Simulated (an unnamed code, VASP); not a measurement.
GdN: VASP beside the unnamed code

INCAR

```
SYSTEM = GdN
ALGO = Normal
EDIFF = 1E-6
ENCUT = 520
GGA = PE
ISIF = 2
ISMEAR = 0
ISPIN = 2
LASPH = .True.
LCHARG = .False.
LMAXMIX = 6
LORBIT = 11
LREAL = .False.
LWAVE = .False.
MAGMOM = 7.55 0
NBANDS = 22
NELM = 150
PREC = Accurate
SIGMA = 0.05
```

The input KPOINTS:

```
k-points
0
Gamma
  12 12 12
  0 0 0
```

The input POSCAR:

```
GdN
1.0
    0.0000000000      2.4922853449      2.4922853449
    2.4922853449      0.0000000000      2.4922853449
    2.4922853449      2.4922853449      0.0000000000
Gd N
1 1
Direct
    0.0000000000      0.0000000000      0.0000000000
    0.5000000000      0.5000000000      0.5000000000
```

Input for the unnamed code:

```yaml
crystal:
  lattice:
    - [0.0, 2.4922853449, 2.4922853449]
    - [2.4922853449, 0.0, 2.4922853449]
    - [2.4922853449, 2.4922853449, 0.0]
  atoms:
    - { symbol: Gd, position: [0.0, 0.0, 0.0], spin: 7.55 }
    - { symbol: "N", position: [0.5, 0.5, 0.5] }
basis:
  ecutwfc: 420
  ecutrho_ratio: 4
kpoints:
  mp_grid: { grid: [12, 12, 12] }
  band_path:
    path:
      - [[0.0, 0.0, 0.0], [0.5, 0.0, 0.5], [0.625, 0.25, 0.625]]
      - [[0.375, 0.375, 0.75], [0.0, 0.0, 0.0], [0.5, 0.5, 0.5], [0.5, 0.25, 0.75], [0.5, 0.0, 0.5]]
    npoints: 14
hamiltonian:
  xc: pbe
scf:
  occupations: { method: gaussian, width: 0.05 }
  lower_state_search: "off"
  n_extra_bands: 16
output:
  forces: true
  stress: true
  eigenvalues: true
  populations: true
  hubbard: { sites: [{ species: Gd, l: f }] }
  dos: { projected: true, de: 0.02, nscf_kmesh: { grid: [18, 18, 18] } }
  bader: true
magnetization:
  spin_polarized: true
checkpoint:
  read: start.run
  write: ck
  compress: false
  write_wavefunctions: false
  write_every: 100000
```

Alike in both runs: task single point; functional PBE; k mesh 12 × 12 × 12; occupations gaussian, width 0.05 eV; collinear spin.

|  | VASP | unnamed code |
| --- | --- | --- |
| version | VASP 6.6.1 | unnamed code |
| potentials or method | VASP PAW PBE potentials, release 64 (Gd, N) | scalar-relativistic, plane waves, PAW |
| plane-wave cutoff (eV) | 520 | 420 |
| valence electrons in the cell | 23 | 23 |

VASP gave:

| Property | Result |
| --- | --- |
| gap on the k mesh at the Fermi level (eV) | none |
| pressure (GPa) | 0.1 |
| net moment per atom (μB) | 3.50 |
| size of the moment on the site where the two differ most (μB) | 6.80 |

Q: What did the unnamed code give for the same quantities?

A: gap on the k mesh at the Fermi level (eV): none; pressure (GPa): 0.0; net moment per atom (μB): 3.50; size of the moment on the site where the two differ most (μB): 6.86.

Site moments also hang on the region over which each program counts them. A gap of «none» marks a metal or a gap that the smearing closes.

Neither program's run includes spin-orbit coupling.

How long it took:

|  | VASP | unnamed code |
| --- | --- | --- |
| wall time | not given | 19 s |
| run on | 1 core | 1 thread |
| processor | Intel Xeon 6975P-C (Granite Rapids) | Intel Xeon Platinum 8488C (Sapphire Rapids) |
| launch command | `mpirun -np 1 vasp_std > vasp.out` | `dft run input.yaml --threads 1 --pin off --max-ram 2560MiB --backend cpu --events-out ev --progress --plain --runs-dir out` |

Each run was timed once on a shared host, so it is rough. A time includes anything else that the run computed. The unnamed code was a development build. These times show the scale of the cost.
